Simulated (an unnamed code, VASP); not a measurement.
**One calculation of Al2O3, two programs**

```
Al O
1.0
     2.37957    1.37385    4.33164
    -2.37957    1.37385    4.33164
     0.00000   -2.74769    4.33164
Al O
4 6
Cartesian
  -0.0331 0.0494 11.0403
  0.0000 0.0000 8.4218
  0.0000 0.0000 1.9243
  0.0000 0.0000 4.5731
  -0.9214 -1.3738 5.4145
  1.6505 -0.1111 5.4145
  -0.7291 1.4849 5.4145
  0.9214 1.3738 7.5804
  -1.6505 0.1111 7.5804
  0.7291 -1.4849 7.5804
```

Alike in both runs: task single point; functional r2SCAN; k mesh 6 × 6 × 6; occupations gaussian, width 0.05 eV; no spin polarisation.

|  | VASP | unnamed code |
| --- | --- | --- |
| version | VASP 6.6.1 | unnamed code |
| potentials or method | VASP PAW PBE potentials, release 64 (Al, O), cutoff 660 eV | scalar-relativistic, plane waves, PAW |
| valence electrons in the cell | 48 | 48 |

|  | VASP | unnamed code | unnamed code less VASP |
| --- | --- | --- | --- |
| gap on the k mesh at the Fermi level (eV) | 7.14 | 7.11 | -0.021 |
| least direct gap on the mesh (eV) | 7.14 | 7.11 | -0.021 |
| pressure (GPa) | -0.7 | 0.1 | +0.89 |
| traceless stress, the component that is largest in VASP (GPa) | -0.73 | -0.75 | -0.022 |
| rms of the force components (eV/Å) | 0.260 | 0.259 | -0.0013 |

VASP's potentials were made for PBE, not for r2SCAN. Atom by atom the forces differ by 0.010 eV/Å (rms over components).

How long it took:

|  | VASP | unnamed code |
| --- | --- | --- |
| wall time | not given | 14 s |
| run on | 1 core | 2 threads |
| processor | Intel Xeon Platinum 8488C (Sapphire Rapids) | AMD EPYC 9R45 (Zen 5) |
| launch command | `mpirun -np 1 vasp_std > vasp.out` | `dft run input.yaml --threads 2 --pin off --max-ram 5120MiB --backend cpu --events-out ev --progress --plain --runs-dir out` |

Each time is that of a single run on a shared host, so it is rough. A time includes anything else that the run computed. The unnamed code was a development build. These times show the scale of the cost.
